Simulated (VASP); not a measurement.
Set up this calculation in VASP 6.6.1, as the native input.

| Item | Value |
| --- | --- |
| Task | single point |
| Functional | HSE06 |
| Potentials or basis | VASP PAW PBE potentials, release 64 (B, As, Ga_d) |
| Cutoff | 520 eV |
| k mesh | 4 × 4 × 4 |
| Occupations | gaussian, width 0.01 eV |
| Spin | no spin polarisation |
| Dipole correction | no |
| Grid for exact exchange (PRECFOCK) | Fast |
| Further INCAR settings | ALGO = Normal; EDIFF = 1e-06; NBANDS = 36 |
| Share of exact exchange | 0.25 |
| Screening parameter | 0.2079 1/Å |

Crystal: GaBAs2.

```
B As Ga
1.0
    -2.63496    2.63496    5.10584
     2.63496   -2.63496    5.10584
     2.63496    2.63496   -5.10584
B As Ga
2 4 2
Direct
  0.00000 0.00000 0.00000
  0.75000 0.25000 0.50000
  0.37500 0.32335 0.44835
  0.07335 0.62500 0.94835
  0.87500 0.92665 0.55165
  0.67665 0.12500 0.05165
  0.50000 0.50000 0.00000
  0.25000 0.75000 0.50000
```

The input as run:

POSCAR

```
GaBAs2
1.0
   -2.6349550274      2.6349550274      5.1058354695
    2.6349550274     -2.6349550274      5.1058354695
    2.6349550274      2.6349550274     -5.1058354695
B As Ga
2 4 2
Direct
    0.0000000000      0.0000000000      0.0000000000
    0.7500000000      0.2500000000      0.5000000000
    0.3750000000      0.3233544014      0.4483544014
    0.0733544014      0.6250000000     -0.0516455986
    0.8750000000      0.9266455986      0.5516455986
    0.6766455986      0.1250000000      0.0516455986
    0.5000000000      0.5000000000      0.0000000000
    0.2500000000      0.7500000000      0.5000000000
```

INCAR.step1

```
PREC     = Accurate       # precision mode
ENCUT    = 520            # plane-wave cutoff, eV
EDIFF    = 1E-5           # SCF threshold, eV
ISMEAR   = 0              # smearing method
SIGMA    = 0.01           # smearing width, eV
LREAL    = F              # projectors in reciprocal space
LASPH    = T              # aspherical terms in the spheres
NELM     = 60             # most SCF steps
ALGO     = Normal         # electronic algorithm
ISIF     = 2              # what is computed and relaxed
LWAVE    = T              # write WAVECAR
LCHARG   = F              # write CHGCAR
GGA      = PE             # functional
NBANDS   = 36             # bands
KPAR     = 4
```

INCAR.step2

```
PREC     = Accurate       # precision mode
ENCUT    = 520            # plane-wave cutoff, eV
EDIFF    = 1E-6           # SCF threshold, eV
ISMEAR   = 0              # smearing method
SIGMA    = 0.01           # smearing width, eV
LREAL    = F              # projectors in reciprocal space
LASPH    = T              # aspherical terms in the spheres
NELM     = 60             # most SCF steps
ALGO     = Normal         # electronic algorithm
ISIF     = 2              # what is computed and relaxed
LWAVE    = F              # write WAVECAR
LCHARG   = F              # write CHGCAR
GGA      = PE             # functional
LHFCALC  = T              # exact exchange
HFSCREEN = 0.2079         # screening, 1/A
PRECFOCK = Fast         
ISTART   = 1            
NBANDS   = 36             # bands
KPAR     = 4
```

KPOINTS

```
regular mesh
0
Gamma
  4 4 4
```

Potentials or basis: VASP PAW PBE potentials, release 64 (B, As, Ga_d).

The run is started by

```sh
$ cat potpaw_PBE.64/B/POTCAR potpaw_PBE.64/As/POTCAR potpaw_PBE.64/Ga_d/POTCAR > POTCAR
$ cp INCAR.step1 INCAR
$ mpirun -np 4 vasp_std > vasp.out
$ cp INCAR.step2 INCAR
$ mpirun -np 4 vasp_std > vasp.out
```

It gave:

```
Pressure               : -0.3 GPa
Largest force          : 0.121 eV/Å
Band gap on the k mesh : 1.56 eV (least direct gap 1.66 eV)
```

Caveat: the PAW data sets were made with another functional, which shifts forces and pressure a little.

It took 40 min on 4 MPI ranks on Intel(R) Xeon(R) Platinum 8559C (Emerald Rapids), on a shared host, peak memory 0.5 GiB a rank.
